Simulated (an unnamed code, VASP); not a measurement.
## NbN: VASP beside the unnamed code

File INCAR:

```
SYSTEM = NbN
PREC     = Accurate       ! precision mode
ENCUT    = 600            ! plane-wave cutoff, eV
EDIFF    = 1E-6           ! SCF threshold, eV
ISMEAR   = -1             ! smearing method
SIGMA    = 0.08           ! smearing width, eV
LREAL    = .False.        ! projectors in reciprocal space
LASPH    = .True.         ! aspherical terms in the spheres
NELM     = 120            ! most SCF steps
ALGO     = Normal         ! electronic algorithm
ISIF     = 2              ! what is computed and relaxed
LWAVE    = .False.        ! write WAVECAR
LCHARG   = .True.         ! write CHGCAR
GGA      = CA             ! functional
LELF     = .True.         ! ELF
LVHAR    = .True.       
NBANDS   = 16             ! bands
GGA_COMPAT= .False.
```

Contents of KPOINTS:

```
Automatic mesh
0
Gamma
  13 13 13
  0 0 0
```

File POSCAR:

```
NbN
1.0
    0.0000000000      2.1945000000      2.2383900000
    2.1945000000      0.0000000000      2.2383900000
    2.1945000000      2.1945000000      0.0000000000
Nb N
1 1
Direct
    0.5000000000      0.5000000000      0.5000000000
    0.0000000000      0.0000000000      0.0000000000
```

Input for the unnamed code:

```yaml
crystal:
  lattice:
    - [0.0, 2.1945, 2.23839]
    - [2.1945, 0.0, 2.23839]
    - [2.1945, 2.1945, 0.0]
  atoms:
    - { symbol: Nb, position: [0.5, 0.5, 0.5] }
    - { symbol: "N", position: [0.0, 0.0, 0.0] }
kpoints:
  mp_grid: { grid: [13, 13, 13] }
  band_path:
    path:
      - [0.0, 0.0, 0.0]
      - [0.0, 0.5, 0.5]
      - [0.25, 0.75, 0.5]
      - [0.0, 0.5, 0.0]
      - [0.0, 0.0, 0.0]
      - [0.5, 0.5, 0.0]
      - [0.3701460977, 0.6298539023, 0.0]
      - [-0.3701460977, 0.3701460977, 0.0]
      - [0.0, 0.0, 0.0]
    npoints: 5
scf:
  occupations: { method: fermi_dirac, width: 0.08 }
hamiltonian:
  xc: lda
  pseudopotentials: { kind: all_electron, lapw: { basis_error: 0.00025 } }
output:
  forces: true
  stress: true
  eigenvalues: true
```

Change from the starting cell: zz strain of +2 %.

Alike in both runs: task single point; functional LDA; k mesh 13 × 13 × 13; occupations fermi-dirac, width 0.08 eV; no spin polarisation.

|  | VASP | unnamed code |
| --- | --- | --- |
| version | VASP 6.6.1 | unnamed code |
| potentials or method | VASP PAW LDA potentials, release 64 (Nb_sv, N), cutoff 600 eV | all-electron LAPW, scalar-relativistic |

|  | VASP | unnamed code | unnamed code less VASP |
| --- | --- | --- | --- |
| pressure (GPa) | -13.4 | -13.3 | +0.01 |
| traceless stress, the component that is largest in VASP (GPa) | -6.90 | -6.88 | +0.020 |

LDA's correlation is that of Perdew and Zunger in VASP and of Perdew and Wang (1992) in the unnamed code. The unnamed code ran all-electron here, and VASP with PAW potentials.

Cost of the runs:

- unnamed code: 27 s of wall time on 1 thread of an Intel Xeon 6975P-C (Granite Rapids), started by `dft run input.yaml --threads 1 --pin off --max-ram 3072MiB --backend cpu --events-out ev --progress --plain --runs-dir out`.

Each run was timed once on a host shared with other jobs, which can slow it. A run may also have computed things that aren't shown. The unnamed code was a development build.
